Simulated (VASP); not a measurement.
# ZrSe2 (P-3m1) in VASP: single point with PBE0

Aim: the single point of ZrSe2 with PBE0.

Everything below comes from runs of VASP 6.6.1. Logs are shortened: lines on timing, memory, paths and dates and some standing lists are left out, and cuts for length are marked.

## 1. The cell of the first run

It takes space group P-3m1 (No. 164, trigonal). Conventional cell: a = 3.788 Å, b = 3.788 Å, c = 6.181 Å, α = 90.00°, β = 90.00°, γ = 120.00°. Within 3.5 Å of Zr (site symmetry -3m) lie 6 Se at 2.69 Å. Within 3.5 Å of Se (site symmetry 3m) lie 3 Zr at 2.69 Å.

## 2. Single point, PBE0

The input, POSCAR:

```
ZrSe2
1.0
    3.7882060434      0.0000000000      0.0000000000
   -1.8941030217      3.2806826683      0.0000000000
    0.0000000000      0.0000000000      6.1807254339
Zr Se
1 2
Direct
    0.0000000000      0.0000000000      0.0000000000
    0.6666666667      0.3333333333      0.7462213918
    0.3333333333      0.6666666667      0.2537786082
```

The input, INCAR.step1:

```
SYSTEM = ZrSe2
PREC     = Accurate       ! precision mode
ENCUT    = 400            ! plane-wave cutoff, eV
EDIFF    = 1E-5           ! SCF threshold, eV
ISMEAR   = 0              ! smearing method
SIGMA    = 0.01           ! smearing width, eV
LREAL    = .False.        ! projectors in reciprocal space
LASPH    = .True.         ! aspherical terms in the spheres
NELM     = 120            ! most SCF steps
ALGO     = Normal         ! electronic algorithm
ISIF     = 2              ! what is computed and relaxed
LWAVE    = .True.         ! write WAVECAR
GGA      = PE             ! functional
NBANDS   = 19             ! bands
GGA_COMPAT= .False.
```

The input, INCAR.step2:

```
SYSTEM = ZrSe2
PREC     = Accurate       ! precision mode
ENCUT    = 400            ! plane-wave cutoff, eV
EDIFF    = 1E-6           ! SCF threshold, eV
ISMEAR   = 0              ! smearing method
SIGMA    = 0.01           ! smearing width, eV
LREAL    = .False.        ! projectors in reciprocal space
LASPH    = .True.         ! aspherical terms in the spheres
NELM     = 120            ! most SCF steps
ALGO     = Normal         ! electronic algorithm
ISIF     = 2              ! what is computed and relaxed
LWAVE    = .False.        ! write WAVECAR
LCHARG   = .True.         ! write CHGCAR
GGA      = PE             ! functional
LHFCALC  = .True.         ! exact exchange
AEXX     = 0.25           ! exact-exchange fraction
PRECFOCK = Normal       
LELF     = .True.         ! ELF
LVHAR    = .True.       
ISTART   = 1            
NBANDS   = 19             ! bands
GGA_COMPAT= .False.
```

The input, KPOINTS:

```
Automatic mesh
0
Gamma
  6 6 4
  0 0 0
```

Potentials or basis: VASP PAW PBE potentials, release 64 (Zr_sv, Se).

Command:

```bash
cat potpaw_PBE.64/Zr_sv/POTCAR potpaw_PBE.64/Se/POTCAR > POTCAR
cp INCAR.step1 INCAR
mpirun -np 1 vasp_std > vasp.out
cp INCAR.step2 INCAR
mpirun -np 1 vasp_std > vasp.out
```

OUTCAR:

```text
SYSTEM = ZrSe2
   PREC = Accurate
   ENCUT = 400
   EDIFF = 1E-6
   ISMEAR = 0
   LREAL = .False.
   LASPH = .True.
   NELM = 120
   ISIF = 2
   GGA = PE
   LHFCALC = .True.
   AEXX = 0.25
   PRECFOCK = Normal
   ISTART = 1

 ion  position               nearest neighbor table
   1  0.000  0.000  0.000-   2 2.69   3 2.69   3 2.69   2 2.69   2 2.69   3 2.69
   2  0.667  0.333  0.746-   1 2.69   1 2.69   1 2.69
   3  0.333  0.667  0.254-   1 2.69   1 2.69   1 2.69

  LATTYP: Found a hexagonal cell.
 ALAT       =     3.7882060434
 C/A-ratio  =     1.6315705543

  Lattice vectors:

 A1 = (   3.7882060434,   0.0000000000,   0.0000000000)
 A2 = (  -1.8941030217,   3.2806826683,   0.0000000000)
 A3 = (   0.0000000000,   0.0000000000,   6.1807254339)

Analysis of symmetry for initial positions (statically):
=====================================================================
 Subroutine PRICEL returns:
 Original cell was already a primitive cell.

 Routine SETGRP: Setting up the symmetry group for a
 hexagonal supercell.

 Subroutine GETGRP returns: Found 12 space group operations
 (whereof 12 operations were pure point group operations)
 out of a pool of 24 trial point group operations.

The static configuration has the point symmetry D_3d.

Analysis of symmetry for dynamics (positions and initial velocities):
=====================================================================
 Subroutine PRICEL returns:
 Original cell was already a primitive cell.

 Routine SETGRP: Setting up the symmetry group for a
 hexagonal supercell.

 Subroutine GETGRP returns: Found 12 space group operations
 (whereof 12 operations were pure point group operations)
 out of a pool of 24 trial point group operations.

The dynamic configuration has the point symmetry D_3d.

 Subroutine INISYM returns: Found 12 space group operations
 (whereof 12 operations are pure point group operations),
 and found     1 'primitive' translations

----------------------------------------------------------------------------------------

                                     Primitive cell

  volume of cell :      76.8134

  direct lattice vectors                    reciprocal lattice vectors
     3.788206043  0.000000000  0.000000000     0.263977194  0.152407304  0.000000000
    -1.894103022  3.280682668  0.000000000     0.000000000  0.304814608  0.000000000
     0.000000000  0.000000000  6.180725434     0.000000000  0.000000000  0.161793306

  length of vectors
     3.788206043  3.788206043  6.180725434     0.304814608  0.304814608  0.161793306

  position of ions in fractional coordinates (direct lattice)
     0.000000000  0.000000000  0.000000000
     0.666666667  0.333333333  0.746221392
     0.333333333  0.666666667  0.253778608

  ion indices of the primitive-cell ions
   primitive index   ion index
                 1           1
                 2           2
                 3           3

----------------------------------------------------------------------------------------

 KPOINTS: Automatic mesh

Automatic generation of k-mesh.
 Grid dimensions read from file:
 generate k-points for:    6    6    4

 Generating k-lattice:

  Cartesian coordinates                     Fractional coordinates (reciprocal lattice)
     0.043996199  0.025401217  0.000000000     0.166666667  0.000000000  0.000000000
     0.000000000  0.050802435  0.000000000     0.000000000  0.166666667  0.000000000
     0.000000000  0.000000000  0.040448326     0.000000000  0.000000000  0.250000000

  Length of vectors
     0.050802435  0.050802435  0.040448326

  Shift w.r.t. Gamma in fractional coordinates (k-lattice)
     0.000000000  0.000000000  0.000000000

 Subroutine IBZKPT returns following result:
 ===========================================

 Found     24 irreducible k-points:

 Following reciprocal coordinates:
            Coordinates               Weight
  0.000000  0.000000  0.000000      1.000000
  0.166667  0.000000  0.000000      6.000000
  0.333333  0.000000  0.000000      6.000000
  0.500000  0.000000  0.000000      3.000000
  0.166667  0.166667  0.000000      6.000000
  0.333333  0.166667  0.000000     12.000000
[... 16 lines left out ...]
  0.333333  0.166667  0.500000     12.000000
  0.333333  0.333333  0.500000      2.000000
   k-points           NKPTS =     24   k-points in BZ     NKDIM =    144   number of bands    NBANDS=     19
   number of dos      NEDOS =    301   number of ions     NIONS =      3
   total plane-waves  NPLWV =  31360
   dimension x,y,z NGX =    28 NGY =   28 NGZ =   40
   dimension x,y,z NGXF=    56 NGYF=   56 NGZF=   80
   ions per type =               1   2
   NGX,Y,Z   is equivalent  to a cutoff of  12.29, 12.29, 10.76 a.u.
   NGXF,Y,Z  is equivalent  to a cutoff of  24.58, 24.58, 21.52 a.u.
 SYSTEM =  ZrSe2
   PREC   = accura    normal or accurate (medium, high low for compatibility)
   ISTART =      1    job   : 0-new  1-cont  2-samecut
   ICHARG =      0    charge: 1-file 2-atom 10-const
   ISPIN  =      1    spin polarized calculation?
   LNONCOLLINEAR =      F non collinear calculations
   LSORBIT =      F    spin-orbit coupling
   LASPH  =      T    aspherical Exc in radial PAW
   ENCUT  =  400.0 eV  29.40 Ry    5.42 a.u.   6.18  6.18 10.08*2*pi/ulx,y,z
   NELM   =    120;   NELMIN=  2; NELMDL=  0     # of ELM steps
   EDIFF  = 0.1E-05   stopping-criterion for ELM
   LREAL  =      F    real-space projection
   EDIFFG = 0.1E-04   stopping-criterion for IOM
   NSW    =      0    number of steps for IOM
   IBRION =     -1    ionic relax: 0-MD 1-quasi-New 2-CG
   NFREE  =      0    steps in history (QN), initial steepest desc. (CG)
   ISIF   =      2    stress and relaxation
   ISYM   =      3    0-nonsym 1-usesym 2-fastsym
   POTIM  = 0.5000    time-step for ionic-motion
   TEBEG  =    0.0;   TEEND  =   0.0 temperature during run
   PSTRESS=    0.0 pullay stress
   NELECT =      24.0000    total number of electrons
   NUPDOWN=      -1.0000    fix difference up-down
   EMIN   =  10.00;   EMAX   =-10.00  energy-range for DOS
   EFERMI =   0.00;   METHOD = LEGACY
   ISMEAR =     0;   SIGMA  =   0.01  broadening in eV -4-tet -1-fermi 0-gaus
   EFERMI_NEDOS =   21; number of points for ismear=-14 and -15
   IALGO  =     38    algorithm
   IMIX   =      1    mixing-type and parameters
     AMIX     =   0.40;   BMIX     =  1.00
     AMIX_MAG =   1.60;   BMIX_MAG =  1.00
  volume/ion in A,a.u.               =      25.60       172.79
  Fermi-wavevector in a.u.,A,eV,Ry     =   1.110877  2.099254 16.790252  1.234049
  Thomas-Fermi vector in A             =   2.247434
   LORBIT       =      0    0 simple, 1 ext, 2 COOP (PROOUT), +10 PAW based schemes
   GGA     = PE    functional components
   LHFCALC =     T    Hartree Fock is set to
   PRECFOCK=normal    Normal, Fast or Accurate (Low or Medium for compatibility)
   ENCUT4O =  -1.0   cutoff for four orbital integrals eV
   NKREDX  =     1    reduce k-point grid by
   NKREDY  =     1    reduce k-point grid by
   NKREDZ  =     1    reduce k-point grid by
   AEXX    =    0.2500 exact exchange contribution
   HFSCREEN=    0.0000 screening length (either q_TF or 0.3 A-1)
   HFSCREENC=   0.0000 screening length for correlation (either q_TF or 0.3 A-1)
   ENCUTFOCK=  -1.0 apply spherical cutoff to Coloumb kernel
   IVDW    =     0    specifies the selected vdW correction
   LEPSILON=     F    determine dielectric tensor
   LRPA    =     F    only Hartree local field effects (RPA)
 non-spin polarized calculation
 Gauss-broadening in eV      SIGMA  =   0.01
  energy-cutoff  :      400.00
  volume of cell :       76.81
 maximum number of plane-waves:      1406
 NGX is ok and might be reduce to    28

 number of electron      24.0000000 magnetization

 Free energy of the ion-electron system (eV)
  ---------------------------------------------------
  ext. energy  EPLUGINS =         0.00000000
  ---------------------------------------------------
  free energy    TOTEN  =       -25.39014091 eV

  energy without entropy =      -25.39014091  energy(sigma->0) =      -25.39014091

 E-fermi :   3.6528     XC(G=0):  -7.5133

 val. band max:        3.5614043992   @ k =   0.0000   0.0000   0.0000
 cond. band min:       5.1902841246   @ k =   0.5000   0.0000   0.5000
 fundamental gap:      1.6288797254
 Fermi energy:         3.6527945251

 k-point     1 :       0.0000    0.0000    0.0000
  band No.  band energies     occupation
      1     -49.6152      2.00000
      2     -26.2553      2.00000
      3     -26.1195      2.00000
      4     -26.1195      2.00000
      5     -11.0759      2.00000
      6      -9.6377      2.00000
[... 11 lines left out ...]
     18       9.8762      0.00000
     19      10.0464      0.00000

 k-point     2 :       0.1667    0.0000    0.0000
  band No.  band energies     occupation
      1     -49.6115      2.00000
      2     -26.2430      2.00000
      3     -26.1761      2.00000
      4     -26.1319      2.00000
      5     -10.8008      2.00000
      6      -9.6633      2.00000
[... 11 lines left out ...]
     18      11.2314      0.00000
     19      11.8714      0.00000

 k-point     3 :       0.3333    0.0000    0.0000
  band No.  band energies     occupation
      1     -49.6043      2.00000
      2     -26.2884      2.00000
      3     -26.2175      2.00000
      4     -26.1566      2.00000
      5     -10.1984      2.00000
      6      -9.6988      2.00000
[... 11 lines left out ...]
     18      11.8227      0.00000
     19      12.4184      0.00000

 k-point     4 :       0.5000    0.0000    0.0000
  band No.  band energies     occupation
      1     -49.6006      2.00000
      2     -26.3433      2.00000
      3     -26.2049      2.00000
      4     -26.1687      2.00000
      5      -9.9291      2.00000
      6      -9.6337      2.00000
[... 407 lines left out ...]
     18      12.6121      0.00000
     19      13.0539      0.00000

 k-point    23 :       0.3333    0.1667    0.5000
  band No.  band energies     occupation
      1     -49.6006      2.00000
      2     -26.3137      2.00000
      3     -26.2065      2.00000
      4     -26.1975      2.00000
      5      -9.9307      2.00000
      6      -9.6268      2.00000
[... 11 lines left out ...]
     18      11.4069      0.00000
     19      12.2726      0.00000

 k-point    24 :       0.3333    0.3333    0.5000
  band No.  band energies     occupation
      1     -49.5988      2.00000
      2     -26.2730      2.00000
      3     -26.2730      2.00000
      4     -26.1998      2.00000
      5      -9.6959      2.00000
      6      -9.6959      2.00000
[... 11 lines left out ...]
     18      12.7429      0.00000
     19      12.7429      0.00000

------------------------ aborting loop because EDIFF is reached ----------------------------------------

  FORCE on cell =-STRESS in cart. coord.  units (eV):
  Direction    XX          YY          ZZ          XY          YZ          ZX
  --------------------------------------------------------------------------------------
  -------------------------------------------------------------------------------------
  Total       -0.0129856     -0.0129856      0.2142085     -0.0000000      0.0000000     -0.0000000
  in kB       -0.2708542     -0.2708542      4.4679671     -0.0000000      0.0000000     -0.0000000
  external PRESSURE =       1.3087529 kB  Pullay stress =       0.0000000 kB

 VOLUME and BASIS-vectors are now :
 -----------------------------------------------------------------------------
  energy-cutoff  :      400.00
  volume of cell :       76.81
      direct lattice vectors                 reciprocal lattice vectors
     3.788206043  0.000000000  0.000000000     0.263977194  0.152407304  0.000000000
    -1.894103022  3.280682668  0.000000000     0.000000000  0.304814608  0.000000000
     0.000000000  0.000000000  6.180725434     0.000000000  0.000000000  0.161793306

 POSITION                                       TOTAL-FORCE (eV/Angst)
 -----------------------------------------------------------------------------------
      0.00000      0.00000      0.00000        -0.000000      0.000000      0.000000
      1.89410      1.09356      4.61219        -0.000000      0.000000      0.145346
     -0.00000      2.18712      1.56854         0.000000     -0.000000     -0.145346
 -----------------------------------------------------------------------------------
    total drift:                                0.000000     -0.000000      0.000000

  FREE ENERGIE OF THE ION-ELECTRON SYSTEM (eV)
  ---------------------------------------------------
  free  energy   TOTEN  =       -25.3901409106 eV

  energy  without entropy=      -25.3901409106  energy(sigma->0) =      -25.39014091
```

It took 42 min on 1 thread of Intel Xeon 6975P-C (Granite Rapids), shared host; peak memory 0.2 GiB.

Results:

```yaml
Free_energy: -25.3901 eV
Pressure: 0.1 GPa
Largest_force: 0.145 eV/Å
Band_gap_on_the_k_mesh: 1.63 eV (least direct gap 2.47 eV)
```

Forces on the atoms (eV/Å):
```
Zr   0.000  0.000  0.000
Se   0.000  0.000  0.145
Se   0.000  0.000 -0.145
```

Levels at points of the mesh, in eV from the valence-band top:
```csv
k point,band 8,band 9,band 10,band 11,band 12,band 13,band 14,band 15,band 16,band 17
"(0.00, 0.00, 0.00)",-3.06,-3.06,-0.05,-0.05,0.00,2.47,2.47,3.01,5.77,5.77
"(0.50, 0.00, 0.00)",-3.40,-3.02,-2.85,-2.50,-1.57,1.84,4.18,4.58,6.39,6.67
"(0.00, 0.00, 0.50)",-3.00,-3.00,-2.38,-0.24,-0.24,2.44,2.44,3.45,6.24,6.24
"(0.50, 0.00, 0.50)",-4.17,-3.05,-2.90,-1.21,-1.15,1.63,4.17,4.57,6.00,6.38
```

Caveat: the PAW data sets were made with another functional, which shifts forces and pressure a little; this functional lacks dispersion, which binds layers or chains, so the pressure and a relaxed spacing across them are unreliable.
